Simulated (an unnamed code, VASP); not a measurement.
## KF in VASP and in the unnamed code

```
K F
1.0
     0.00000    2.24165    2.24165
     2.24165    0.00000    2.24165
     2.24165    2.24165    0.00000
K F
1 1
Direct
  0.00000 0.00000 0.00000
  0.50000 0.50000 0.50000
```

Alike in both runs: task relaxation of cell and atoms; functional PBE; k mesh 16 × 16 × 16; occupations fermi-dirac, width 0.08 eV; no spin polarisation.

|  | VASP | unnamed code |
| --- | --- | --- |
| version | VASP 6.6.1 | unnamed code |
| potentials or method | VASP PAW PBE potentials, release 64 (K_sv, F) | PAW with the unnamed code's default frozen-core files, scalar-relativistic |
| plane-wave cutoff (eV) | 600 | 420 |
| valence electrons in the cell | 16 | 16 |

|  | VASP | unnamed code | unnamed code less VASP |
| --- | --- | --- | --- |
| relaxed volume (Å³/atom) | 18.66 | 19.90 | +1.241 |
| relaxed length of the cell vector where the two differ most in proportion (Å) | 3.751 | 3.832 | +0.0814 |

One of these differences is far larger than is usual between the two programs; its cause wasn't traced.

Noted on VASP's run: the volume moved by over 15 %.

Cost of the runs:

- unnamed code: 35 s of wall time on 1 thread of an Arm Neoverse V1, started by `dft run input.yaml --threads 1 --pin off --max-ram 2048MiB --backend cpu --events-out ev --progress --plain --runs-dir out`.

Each time is that of a single run on a host shared with other jobs, which can slow it. The unnamed code's time covers its whole relaxation, of 13 steps. The unnamed code was a development build.
